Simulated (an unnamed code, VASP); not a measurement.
## H2C18O: VASP beside the unnamed code

```xyz
21
Lattice="7.3980 0.0000 0.0000 -3.6990 6.4069 0.0000 0.0000 0.0000 11.0000" Properties=species:S:1:pos:R:3 pbc="T T T"
C    -0.0093   -0.0004    0.8340
C     1.2249    0.7124    0.8330
C    -1.2350    2.1317    0.8314
C    -0.0091    2.8402    0.8336
C    -2.4739    4.2633    0.8310
C    -1.2345    4.9788    0.8317
C     2.4644   -0.0032    0.8323
C     3.6892    0.7035    0.8315
C     1.2254    2.1270    0.8337
C     2.4634    2.8423    0.8319
C    -0.0087    4.2706    0.8325
C     1.2244    4.9831    0.8334
C     4.9234   -0.0090    0.8330
C     6.1619    0.7061    0.8336
C     3.6889    2.1340    0.8292
C     4.9228    2.8463    0.8270
C     2.4636    4.2675    0.8333
C     3.6883    4.9756    0.8335
O     5.6201    3.3714    3.9208
H     6.0761    2.5901    3.5647
H     5.2112    3.7755    3.1349
```

Alike in both runs: functional LDA; k mesh 2 × 2 × 1; occupations fermi-dirac, width 0.05 eV; no spin polarisation.

The unnamed code relaxed the structure, and its values are those at the end. VASP's run is a single point on that final structure, the one shown.

|  | VASP | unnamed code |
| --- | --- | --- |
| version | VASP 6.6.1 | unnamed code |
| potentials or method | VASP PAW LDA potentials, release 64 (C_h, O_h, H_h) | scalar-relativistic, plane waves, PAW |
| plane-wave cutoff (eV) | 1000 | 420 |
| valence electrons in the cell | 80 | 80 |

The unnamed code gave:

```
rms of the force components (eV/Å) : 0.010
```

What did VASP give for the same quantities?

rms of the force components (eV/Å): 0.017.

The unnamed code warns that its potentials were made for another functional, while VASP's fit it. LDA's correlation is that of Perdew and Zunger in VASP and of Perdew and Wang (1992) in the unnamed code.

The k mesh is coarse, so the values compare programs but aren't converged.

How long it took:

- unnamed code: 128 s of wall time on 1 thread of an Arm Neoverse V1, started by `dft run input.yaml --threads 1 --pin off --max-ram 3072MiB --backend cpu --events-out ev --progress --plain --runs-dir out`.

Each time is that of a single run on a host shared with other jobs, which can slow it. The unnamed code's time covers its whole relaxation, of 22 steps. The unnamed code was a development build. These times show the scale of the cost.
